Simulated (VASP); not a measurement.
SrCl2, 3 atoms in the cell. The structure is cubic, space group Fm-3m (No. 225). The conventional cell has a = 6.977 Å, b = 6.977 Å, c = 6.977 Å, α = 90.00°, β = 90.00°, γ = 90.00°. Within 4.0 Å of Sr (site symmetry m-3m) lie 8 Cl at 3.02 Å. Within 4.0 Å of Cl (site symmetry -43m) lie 4 Sr at 3.02 Å and 6 Cl at 3.49 Å. 

- Program: VASP 6.6.1
- Task: single point
- Functional: r2SCAN
- Potentials or basis: VASP PAW PBE potentials, release 64 (Sr_sv, Cl)
- Cutoff: 550 eV
- k mesh: 4 × 4 × 4
- Occupations: gaussian, width 0.1 eV
- Spin: no spin polarisation
- Dipole correction: no
- Further INCAR settings: ALGO = Normal; EDIFF = 1e-06; NBANDS = 19

Potentials or basis: VASP PAW PBE potentials, release 64 (Sr_sv, Cl).

Run with:

```console
$ cat potpaw_PBE.64/Sr_sv/POTCAR potpaw_PBE.64/Cl/POTCAR > POTCAR
$ cp INCAR.step1 INCAR
$ mpirun -np 1 vasp_std > vasp.out
$ cp INCAR.step2 INCAR
$ mpirun -np 1 vasp_std > vasp.out
```

Hardware: 1 thread of Intel(R) Xeon(R) Processor (Emerald Rapids) (shared host).

Estimate the wall time of this run.

Wall time 69 s on 1 thread of Intel(R) Xeon(R) Processor (Emerald Rapids) (shared host), peak memory 0.25 GiB. Counts: k points 8.
